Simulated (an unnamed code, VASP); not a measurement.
## AlCu3: VASP beside the unnamed code

```
Al Cu
1.0
     0.00000    2.89067    2.89067
     2.89067    0.00000    2.89067
     2.89067    2.89067    0.00000
Al Cu
1 3
Direct
  0.00000 0.00000 0.00000
  0.50000 0.50000 0.50000
  0.25000 0.25000 0.25000
  0.75000 0.75000 0.75000
```

Alike in both runs: functional r2SCAN; k mesh 12 × 12 × 12; occupations gaussian, width 0.1 eV; no spin polarisation.

The unnamed code relaxed the structure, and its values are those at the end. VASP's run is a single point on that final structure, the one shown.

|  | VASP | unnamed code |
| --- | --- | --- |
| version | VASP 6.6.1 | unnamed code |
| potentials or method | VASP PAW PBE potentials, release 64 (Al, Cu) | scalar-relativistic, plane waves, PAW |
| plane-wave cutoff (eV) | 520 | 500 |
| valence electrons in the cell | 36 | 60 |

|  | VASP | unnamed code | unnamed code less VASP |
| --- | --- | --- | --- |
| gap on the k mesh at the Fermi level (eV) | none | none | - |
| pressure (GPa) | 0.2 | 0.0 | -0.24 |

VASP's potentials were made for PBE, not for r2SCAN. A gap of «none» marks a metal or a gap that the smearing closes. The functional is the same, so the differences come from potentials, cutoffs and numerics. VASP's potentials hold 36 valence electrons a cell and the unnamed code's 60, so a difference there can come from the potentials and not from the codes.

How long it took:

- unnamed code: 66 s of wall time on 1 thread of an Arm Neoverse V2, started by `dft run input.yaml --threads 1 --pin off --max-ram 2560MiB --backend cpu --events-out ev --progress --plain --runs-dir out`.

Each run was timed once on a shared host, so it is rough. The unnamed code's time covers its whole relaxation, of 4 steps. The unnamed code was a development build.
